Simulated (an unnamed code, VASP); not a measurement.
**One calculation of NaV16, two programs**

```
V Na
1.0
     6.04000    0.00000    0.00000
     0.00000    6.04000    0.00000
     0.00000    0.00000    6.04000
V Na
16 1
Direct
  0.99501 0.99808 0.00684
  0.49798 0.00991 0.01194
  0.98381 0.49543 0.01205
  0.96965 0.02340 0.48341
  0.24463 0.25213 0.25529
  0.56913 0.42442 0.08245
  0.49228 0.99791 0.50951
  0.76527 0.22793 0.27987
  0.99531 0.50075 0.50939
  0.23902 0.75437 0.26712
  0.23870 0.24009 0.75309
  0.49790 0.49535 0.49758
  0.74097 0.74875 0.25525
  0.74149 0.25202 0.75837
  0.16530 0.82732 0.68053
  0.75307 0.75425 0.75296
  0.36752 0.62607 0.88114
```

Alike in both runs: functional PBEsol; k mesh 2 × 2 × 2; occupations fermi-dirac, width 0.15 eV; no spin polarisation.

The unnamed code relaxed the structure, and its values are those at the end. VASP's run is a single point on that final structure, the one shown.

|  | VASP | unnamed code |
| --- | --- | --- |
| version | VASP 6.6.1 | unnamed code |
| potentials or method | VASP PAW PBE potentials, release 64 (V_sv, Na_pv) | scalar-relativistic, plane waves, PAW |
| plane-wave cutoff (eV) | 520 | 420 |
| valence electrons in the cell | 215 | 217 |

The unnamed code gave:

```
rms of the force components (eV/Å) : 0.006
```

Question: Estimate VASP's values.

Answer: rms of the force components (eV/Å): 0.042.

VASP's potentials were made for PBE, not for PBEsol. VASP's potentials hold 215 valence electrons a cell and the unnamed code's 217, so a difference there can come from the potentials and not from the codes.

The k mesh is coarse, so the values compare programs but aren't converged.

Time and hardware:

|  | unnamed code | VASP |
| --- | --- | --- |
| wall time | 109 s | not given |
| run on | 2 threads | 1 core |
| processor | Arm Neoverse V1 | Intel Xeon 8481C |
| launch command | `dft run input.yaml --threads 2 --pin off --max-ram 5120MiB --backend cpu --events-out ev --progress --plain --runs-dir out` | `mpirun -np 1 vasp_std > vasp.out` |

Each run was timed once on a shared host, so it is rough. The unnamed code's time covers its whole relaxation, of 12 steps. The unnamed code was a development build.
